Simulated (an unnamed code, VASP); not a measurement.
B3Pd: VASP beside the unnamed code

```
B Pd
1.0
     4.07051    0.00000    0.00000
     0.00000    4.07051    0.00000
     0.00000    0.00000    4.07138
B Pd
3 1
Direct
  0.00000 0.50000 0.50000
  0.50000 0.00000 0.50000
  0.00000 0.00000 0.00000
  0.00000 0.00000 0.50000
```

Alike in both runs: functional PBE; k mesh 6 × 6 × 6; occupations gaussian, width 0.2 eV; no spin polarisation.

The unnamed code relaxed the structure, and its values are those at the end. VASP's run is a single point on that final structure, the one shown.

|  | VASP | unnamed code |
| --- | --- | --- |
| version | VASP 6.6.1 | unnamed code |
| potentials or method | VASP PAW PBE potentials, release 64 (B, Pd) | scalar-relativistic, plane waves, PAW |
| plane-wave cutoff (eV) | 500 | 420 |
| valence electrons in the cell | 19 | 27 |

The unnamed code gave:

```
gap on the k mesh at the Fermi level (eV) : none
pressure (GPa)                            : 0.0
```

Task: Which values does VASP return?

Result: gap on the k mesh at the Fermi level (eV): none; pressure (GPa): -0.1.

A gap of «none» marks a metal or a gap that the smearing closes. The functional is the same, so the differences come from potentials, cutoffs and numerics. VASP's potentials hold 19 valence electrons a cell and the unnamed code's 27, so a difference there can come from the potentials and not from the codes.

Time and hardware:

|  | VASP | unnamed code |
| --- | --- | --- |
| wall time | not given | 23 s |
| run on | 1 core | 1 thread |
| processor | Intel Xeon 8259CL | Arm Neoverse V2 |
| launch command | `mpirun -np 1 vasp_std > vasp.out` | `dft run input.yaml --threads 1 --pin off --max-ram 2560MiB --backend cpu --events-out ev --progress --plain --runs-dir out` |

Each run was timed once on a shared host, so it is rough. The unnamed code's time covers its whole relaxation, of 10 steps. The unnamed code was a development build. These times show the scale of the cost.
